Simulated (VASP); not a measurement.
# Si8HO16 (a cell with a defect) in VASP: single point with PBE

Aim: the single point of Si8HO16 (a cell with a defect) with PBE.

All numbers are computed with VASP 6.6.1; they aren't measurements. Logs are shortened: lines on timing, memory, paths and dates and some standing lists are left out, and cuts for length are marked.

### 1 The cell of the first run

The cell holds a defect, 25 atoms: a = 8.726 Å, b = 8.726 Å, c = 7.186 Å, α = 65.69°, β = 65.69°, γ = 48.63°.

### 2 Single point, PBE, collinear spin

INCAR reads:

```
SYSTEM = Si8HO16
  PREC = Accurate
  ENCUT = 520
  EDIFF = 1E-6
  ISMEAR = -1
  SIGMA = 0.01
  LREAL = .False.
  LASPH = .True.
  NELM = 200
  ALGO = Normal
  ISIF = 2
  LWAVE = .False.
  LCHARG = .False.
  ISPIN = 2
  MAGMOM = 0 0 0 0 0 0 0 0 0 0 0 0.02 0 0 0 0 0 0.02 0.01 0.01 0 0 0.01 0.01 0.84
  LORBIT = 11
  NUPDOWN = 1.0
  GGA = PE
  NBANDS = 86
  GGA_COMPAT = .False.
```

KPOINTS reads:

```
regular mesh
0
Gamma
  1 1 1
  0 0 0
```

POSCAR reads:

```
Si8HO16
1.0
    0.0000000000      5.0813926894      7.0944098913
    5.0813926894      0.0000000000      7.0944098913
    5.0813926894      5.0813926894      0.0000000000
Si O H
8 16 1
Direct
    0.2437584918      0.2416034662      0.4642143637
    0.7434927419      0.7417596137      0.9655958839
    0.0755309702      0.6603346504      0.1324399205
    0.5748802631      0.1594926089      0.6338504983
    0.4122080671      0.8223577447      0.3836955393
    0.9128829855      0.3232683381      0.8834808945
   -0.0061821862     -0.0074684943      0.3017830439
    0.4942121035      0.4894705464      0.8031315788
    0.0795325354      0.2314423139      0.6759536661
    0.5796812541      0.7300669428      0.1767444630
    0.4834506798      0.3246917857      0.7681579300
    0.9854300546      0.8282938087      0.2621837468
    0.4016228443      0.2572101730      0.5067042386
    0.9011598983      0.7586481692      1.0064846997
    0.1960579862      0.8657200763      0.3994082810
    0.6973669145      0.3652086925      0.8987275802
    0.0095669754      0.1507453462      0.0867217130
    0.5073676174      0.6470825085      0.5863920755
    0.3753154330      0.0339578142      0.3731878784
    0.8773866512      0.5336773557      0.8743448153
    0.2874773471      0.6228666702      0.9693592732
    0.7863361416      0.1230531513      0.4697910342
    0.1188952382      0.4435779532      0.2891744617
    0.6159987096      0.9443316434      0.7925011745
    0.7495038305      0.7322353165      0.5047384798
```

Potentials or basis: VASP PAW PBE potentials, release 64 (Si, O, H).

Run with:

```
$ cat potpaw_PBE.64/Si/POTCAR potpaw_PBE.64/O/POTCAR potpaw_PBE.64/H/POTCAR > POTCAR
$ mpirun -np 1 vasp_gam > vasp.out
```

OUTCAR:

```text
SYSTEM = Si8HO16
   PREC = Accurate
   ENCUT = 520
   EDIFF = 1E-6
   ISMEAR = -1
   LREAL = .False.
   LASPH = .True.
   NELM = 200
   ISIF = 2
   ISPIN = 2
   LORBIT = 11
   NUPDOWN = 1.0
   GGA = PE

 ion  position               nearest neighbor table
   1  0.244  0.242  0.464-  19 1.62   9 1.62  13 1.62  23 1.62   4 3.13   6 3.13   3 3.13   5 3.13

   2  0.743  0.742  0.966-  10 1.62  20 1.62  14 1.62  24 1.62   3 3.13   4 3.13   5 3.13   6 3.13

   3  0.076  0.660  0.132-  21 1.62  12 1.62  14 1.62  23 1.62   8 3.12   2 3.13   1 3.13   7 3.14

   4  0.575  0.159  0.634-  24 1.62  11 1.62  22 1.62  13 1.62   8 3.13   2 3.13   1 3.13   7 3.13

   5  0.412  0.822  0.384-  15 1.62  18 1.62  10 1.62  19 1.62   7 3.12   2 3.13   1 3.13   8 3.14

   6  0.913  0.323  0.883-  16 1.62  17 1.62  20 1.62   9 1.62   7 3.13   2 3.13   1 3.13   8 3.14

   7  0.994  0.993  0.302-  15 1.62  12 1.62  17 1.62  22 1.62   5 3.12   6 3.13   4 3.13   3 3.14

   8  0.494  0.489  0.803-  18 1.62  21 1.62  11 1.62  16 1.62   3 3.12   4 3.13   6 3.14   5 3.14

   9  0.080  0.231  0.676-   1 1.62   6 1.62
  10  0.580  0.730  0.177-   2 1.62   5 1.62
  11  0.483  0.325  0.768-   8 1.62   4 1.62
  12  0.985  0.828  0.262-   7 1.62   3 1.62
  13  0.402  0.257  0.507-   1 1.62   4 1.62
  14  0.901  0.759  0.006-   2 1.62   3 1.62
[... 8 lines left out ...]
  23  0.119  0.444  0.289-   3 1.62   1 1.62
  24  0.616  0.944  0.793-   4 1.62   2 1.62
  25  0.750  0.732  0.505-

  LATTYP: Found a body centered tetragonal cell.
 ALAT       =     7.1861744571
 C/A-ratio  =     1.9744608021

  Lattice vectors:

 A1 = (  -5.0813926894,   0.0000000000,   7.0944098913)
 A2 = (   5.0813926894,   0.0000000000,   7.0944098913)
 A3 = (   0.0000000000,   5.0813926894,  -7.0944098913)

Analysis of symmetry for initial positions (statically):
=====================================================================
 Subroutine PRICEL returns:
 Original cell was already a primitive cell.

 Routine SETGRP: Setting up the symmetry group for a
 body centered tetragonal supercell.

 Subroutine GETGRP returns: Found  1 space group operations
 (whereof  1 operations were pure point group operations)
 out of a pool of 16 trial point group operations.

The static configuration has the point symmetry C_1 .

Analysis of symmetry for dynamics (positions and initial velocities):
=====================================================================
 Subroutine PRICEL returns:
 Original cell was already a primitive cell.

 Routine SETGRP: Setting up the symmetry group for a
 body centered tetragonal supercell.

 Subroutine GETGRP returns: Found  1 space group operations
 (whereof  1 operations were pure point group operations)
 out of a pool of 16 trial point group operations.

The dynamic configuration has the point symmetry C_1 .

Analysis of structural, dynamic, and magnetic symmetry:
=====================================================================
 Subroutine PRICEL returns:
 Original cell was already a primitive cell.

 Routine SETGRP: Setting up the symmetry group for a
 body centered tetragonal supercell.

 Subroutine GETGRP returns: Found  1 space group operations
 (whereof  1 operations were pure point group operations)
 out of a pool of 16 trial point group operations.

The overall configuration has the point symmetry C_1 .

 Subroutine INISYM returns: Found  1 space group operations
 (whereof  1 operations are pure point group operations),
 and found     1 'primitive' translations

----------------------------------------------------------------------------------------

                                     Primitive cell

  volume of cell :     366.3632

  direct lattice vectors                    reciprocal lattice vectors
     0.000000000  5.081392689  7.094409891    -0.098398221  0.098398221  0.070478025
     5.081392689  0.000000000  7.094409891     0.098398221 -0.098398221  0.070478025
     5.081392689  5.081392689  0.000000000     0.098398221  0.098398221 -0.070478025

  length of vectors
     8.726465686  8.726465686  7.186174457     0.155985806  0.155985806  0.155985806

  position of ions in fractional coordinates (direct lattice)
     0.243758492  0.241603466  0.464214364
     0.743492742  0.741759614  0.965595884
     0.075530970  0.660334650  0.132439920
     0.574880263  0.159492609  0.633850498
     0.412208067  0.822357745  0.383695539
     0.912882985  0.323268338  0.883480895
[... 17 lines left out ...]
     0.615998710  0.944331643  0.792501175
     0.749503830  0.732235317  0.504738480

  ion indices of the primitive-cell ions
   primitive index   ion index
                 1           1
                 2           2
                 3           3
                 4           4
                 5           5
                 6           6
[... 17 lines left out ...]
                24          24
                25          25

----------------------------------------------------------------------------------------

 KPOINTS: regular mesh

Automatic generation of k-mesh.
 Grid dimensions read from file:
 generate k-points for:    1    1    1

 Generating k-lattice:

  Cartesian coordinates                     Fractional coordinates (reciprocal lattice)
    -0.098398221  0.098398221  0.070478025     1.000000000  0.000000000  0.000000000
     0.098398221 -0.098398221  0.070478025     0.000000000  1.000000000  0.000000000
     0.098398221  0.098398221 -0.070478025    -0.000000000 -0.000000000  1.000000000

  Length of vectors
     0.155985806  0.155985806  0.155985806

  Shift w.r.t. Gamma in fractional coordinates (k-lattice)
     0.000000000  0.000000000  0.000000000

 Subroutine IBZKPT returns following result:
 ===========================================

 Found      1 irreducible k-points:

 Following reciprocal coordinates:
            Coordinates               Weight
  0.000000  0.000000  0.000000      1.000000
   k-points           NKPTS =      1   k-points in BZ     NKDIM =      1   number of bands    NBANDS=     86
   number of dos      NEDOS =    301   number of ions     NIONS =     25
   total plane-waves  NPLWV = 264600
   dimension x,y,z NGX =    70 NGY =   70 NGZ =   54
   dimension x,y,z NGXF=   140 NGYF=  140 NGZF=  108
   ions per type =               8  16   1
   NGX,Y,Z   is equivalent  to a cutoff of  13.34, 13.34, 12.49 a.u.
   NGXF,Y,Z  is equivalent  to a cutoff of  26.67, 26.67, 24.98 a.u.
 SYSTEM =  Si8HO16
   PREC   = accura    normal or accurate (medium, high low for compatibility)
   ISTART =      0    job   : 0-new  1-cont  2-samecut
   ICHARG =      2    charge: 1-file 2-atom 10-const
   ISPIN  =      2    spin polarized calculation?
   LNONCOLLINEAR =      F non collinear calculations
   LSORBIT =      F    spin-orbit coupling
   LASPH  =      T    aspherical Exc in radial PAW
   ENCUT  =  520.0 eV  38.22 Ry    6.18 a.u.  16.23 16.23 13.36*2*pi/ulx,y,z
   NELM   =    200;   NELMIN=  2; NELMDL= -5     # of ELM steps
   EDIFF  = 0.1E-05   stopping-criterion for ELM
   LREAL  =      F    real-space projection
[... 7 lines left out ...]
   TEBEG  =    0.0;   TEEND  =   0.0 temperature during run
   PSTRESS=    0.0 pullay stress
   NELECT =     129.0000    total number of electrons
   NUPDOWN=       1.0000    fix difference up-down
   EMIN   =  10.00;   EMAX   =-10.00  energy-range for DOS
   EFERMI =   0.00;   METHOD = LEGACY
   ISMEAR =    -1;   SIGMA  =   0.01  broadening in eV -4-tet -1-fermi 0-gaus
   EFERMI_NEDOS =   21; number of points for ismear=-14 and -15
   IALGO  =     38    algorithm
   IMIX   =      4    mixing-type and parameters
     AMIX     =   0.40;   BMIX     =  1.00
     AMIX_MAG =   1.60;   BMIX_MAG =  1.00
  volume/ion in A,a.u.               =      14.65        98.89
  Fermi-wavevector in a.u.,A,eV,Ry     =   1.156026  2.184572 18.182762  1.336395
  Thomas-Fermi vector in A             =   2.292649
   LORBIT       =     11    0 simple, 1 ext, 2 COOP (PROOUT), +10 PAW based schemes
   GGA     = PE    functional components
   LHFCALC =     F    Hartree Fock is set to
   AEXX    =    0.0000 exact exchange contribution
   IVDW    =     0    specifies the selected vdW correction
   LEPSILON=     F    determine dielectric tensor
   LRPA    =     F    only Hartree local field effects (RPA)
 spin polarized calculation
  energy-cutoff  :      520.00
  volume of cell :      366.36
 maximum number of plane-waves:      4932
 NGX is ok and might be reduce to    70

 number of electron     128.9999989 magnetization       1.0000130

 Free energy of the ion-electron system (eV)
  ---------------------------------------------------
  ext. energy  EPLUGINS =         0.00000000
  ---------------------------------------------------
  free energy    TOTEN  =      -190.70097656 eV

  energy without entropy =     -190.70097656  energy(sigma->0) =     -190.70097656

 E-fermi :   0.0944     XC(G=0):  -8.1960

 val. band max:        0.6140194674   @ k =   0.0000   0.0000   0.0000
 cond. band min:       4.5818773725   @ k =   0.0000   0.0000   0.0000
 fundamental gap:      3.9678579051
 Fermi energy:         0.8766718942

 spin component 1

 k-point     1 :       0.0000    0.0000    0.0000
  band No.  band energies     occupation
      1     -19.5570      1.00000
      2     -18.6948      1.00000
      3     -18.6909      1.00000
      4     -18.6722      1.00000
      5     -18.6716      1.00000
      6     -18.6637      1.00000
[... 68 lines left out ...]
     75       9.1683      0.00000
     76       9.1800      0.00000
 Fermi energy:         0.0944387994

 spin component 2

 k-point     1 :       0.0000    0.0000    0.0000
  band No.  band energies     occupation
      1     -19.5505      1.00000
      2     -18.6872      1.00000
      3     -18.6842      1.00000
      4     -18.6632      1.00000
      5     -18.6621      1.00000
      6     -18.6603      1.00000
[... 68 lines left out ...]
     75       9.1743      0.00000
     76       9.2453      0.00000
 [bands above 76 left out]

------------------------ aborting loop because EDIFF is reached ----------------------------------------

  FORCE on cell =-STRESS in cart. coord.  units (eV):
  Direction    XX          YY          ZZ          XY          YZ          ZX
  --------------------------------------------------------------------------------------
  -------------------------------------------------------------------------------------
  Total        1.4917284      1.5494437      2.3347390      0.0109214      0.0868769     -0.1675661
  in kB        6.5236183      6.7760187     10.2102677      0.0477616      0.3799297     -0.7327990
  external PRESSURE =       7.8366349 kB  Pullay stress =       0.0000000 kB

 VOLUME and BASIS-vectors are now :
 -----------------------------------------------------------------------------
  energy-cutoff  :      520.00
  volume of cell :      366.36
      direct lattice vectors                 reciprocal lattice vectors
     0.000000000  5.081392689  7.094409891    -0.098398221  0.098398221  0.070478025
     5.081392689  0.000000000  7.094409891     0.098398221 -0.098398221  0.070478025
     5.081392689  5.081392689  0.000000000     0.098398221  0.098398221 -0.070478025

 POSITION                                       TOTAL-FORCE (eV/Angst)
 -----------------------------------------------------------------------------------
      3.58654      3.59749      3.44336        -0.013423     -0.024781      0.004345
      8.67574      8.68455     10.53699        -0.024444     -0.005311      0.008661
      4.02840      1.05678      5.22053         0.027818     -0.029061     -0.007207
      4.03129      6.14204      5.20994         0.034719     -0.023914     -0.001228
      6.12843      4.04430      8.75852        -0.023056      0.031234     -0.004910
      6.13197      9.12803      8.76976        -0.020718      0.026184      0.004853
[... 17 lines left out ...]
      8.82553      7.15714     11.06962        -0.016761      0.017818     -0.002557
      6.28555      6.37330     10.51206         0.004483      0.002526     -0.000060
 -----------------------------------------------------------------------------------
    total drift:                               -0.000189     -0.001310      0.000360

  FREE ENERGIE OF THE ION-ELECTRON SYSTEM (eV)
  ---------------------------------------------------
  free  energy   TOTEN  =      -190.7009765590 eV

  energy  without entropy=     -190.7009765590  energy(sigma->0) =     -190.70097656

 total charge

# of ion       s       p       d       tot
------------------------------------------
    1        0.636   0.979   0.000   1.615
    2        0.637   0.980   0.000   1.617
    3        0.636   0.980   0.000   1.616
    4        0.636   0.979   0.000   1.616
    5        0.636   0.981   0.000   1.617
    6        0.636   0.980   0.000   1.616
[... 17 lines left out ...]
   24        1.547   3.693   0.000   5.240
   25        0.389   0.001   0.000   0.390
--------------------------------------------------
tot         30.220  66.960   0.000  97.181

 magnetization (x)

# of ion       s       p       d       tot
------------------------------------------
    1        0.000   0.000   0.000   0.000
    2        0.000  -0.000   0.000  -0.000
    3       -0.000  -0.000   0.000  -0.000
    4        0.000   0.000   0.000   0.000
    5       -0.000  -0.000   0.000  -0.000
    6        0.000  -0.000   0.000  -0.000
[... 17 lines left out ...]
   24        0.001   0.007   0.000   0.008
   25        0.377   0.000   0.000   0.377
--------------------------------------------------
tot          0.393   0.061   0.000   0.454
```

Run time: 2.7 min. Hardware: 1 thread of Intel Xeon (Emerald Rapids), shared host; peak memory 0.76 GiB.

Results:

- Free energy: -190.7010 eV
- Pressure: 0.8 GPa
- Largest force: 0.042 eV/Å
- Net moment: 1.00 μB per cell
- Site moments: Si +0.00, -0.00 (each value once); O +0.00, +0.02, +0.01 (each value once); H +0.38 μB
- Valence electrons inside the program's atomic spheres: Si 1.61, 1.62 (each value once); O 5.24; H 0.39

Forces on the atoms (eV/Å):
```
Si  -0.013 -0.025  0.004
Si  -0.024 -0.005  0.009
Si   0.028 -0.029 -0.007
Si   0.035 -0.024 -0.001
Si  -0.023  0.031 -0.005
Si  -0.021  0.026  0.005
Si   0.015  0.023 -0.007
Si   0.021  0.024 -0.003
O    0.022  0.000  0.004
O    0.021  0.002  0.004
O   -0.021  0.001  0.000
O   -0.010  0.004  0.001
O    0.008  0.018  0.002
O    0.007  0.014 -0.006
O    0.015 -0.016 -0.011
O    0.010 -0.025 -0.009
O   -0.009 -0.023  0.004
O   -0.016 -0.021  0.016
O    0.013 -0.004  0.002
O    0.010 -0.019  0.004
O   -0.023  0.001  0.002
O   -0.032 -0.001  0.000
O    0.000  0.027 -0.005
O   -0.017  0.018 -0.003
H    0.004  0.003  0.000
```

Stress tensor (GPa, compression positive):
```
 0.65  0.00 -0.07
 0.00  0.68  0.04
-0.07  0.04  1.02
```

Caveat: the k points lie up to 0.98 Å⁻¹ apart, too coarse for converged energies, forces and pressures; the total moment is fixed, so each spin has its own Fermi level and the state may be an excited one.
